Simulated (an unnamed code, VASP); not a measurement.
## One calculation of CuCl2, two programs

```
CELL_PARAMETERS angstrom
0.00000 3.04389 3.04389
3.04389 0.00000 3.04389
3.04389 3.04389 0.00000
ATOMIC_POSITIONS crystal
Cu 0.00000 0.00000 0.00000
Cl 0.25000 0.25000 0.25000
Cl 0.75000 0.75000 0.75000
```

Alike in both runs: task single point; functional PBE; k mesh 5 × 5 × 5; occupations gaussian, width 0.05 eV; collinear spin; Hubbard terms Cu d U = 6.0 eV, J = 0.7 eV.

|  | VASP | unnamed code |
| --- | --- | --- |
| version | VASP 6.6.1 | unnamed code |
| potentials or method | VASP PAW PBE potentials, release 64 (Cu, Cl), cutoff 600 eV | scalar-relativistic, plane waves, PAW |
| valence electrons in the cell | 25 | 33 |

VASP gave:

| Quantity | Value |
| --- | --- |
| gap on the k mesh at the Fermi level (eV) | none |
| pressure (GPa) | 2.2 |
| net moment per atom (μB) | 0.00 |

Problem. Estimate the unnamed code's values.

Solution. gap on the k mesh at the Fermi level (eV): none; pressure (GPa): 3.0; net moment per atom (μB): 0.00.

The programs project onto different local orbitals, so the same U acts differently, and such runs can settle in different states. A gap of «none» marks a metal or a gap that the smearing closes. VASP's potentials hold 25 valence electrons a cell and the unnamed code's 33, so a difference there can come from the potentials and not from the codes. The unnamed code's warnings: filled band counts differ across k points, seeded moment not kept, specified occupation not kept, symmetry narrowed by occupation matrices.

Cost of the runs:

- unnamed code: 10 s of wall time on 2 threads of an Arm Neoverse N1, started by `dft run input.yaml --threads 2 --pin off --max-ram 3072MiB --backend cpu --events-out ev --progress --plain --runs-dir out`.

Each run was timed once on a shared host, so it is rough. A run may also have computed things that aren't shown. The unnamed code was a development build.
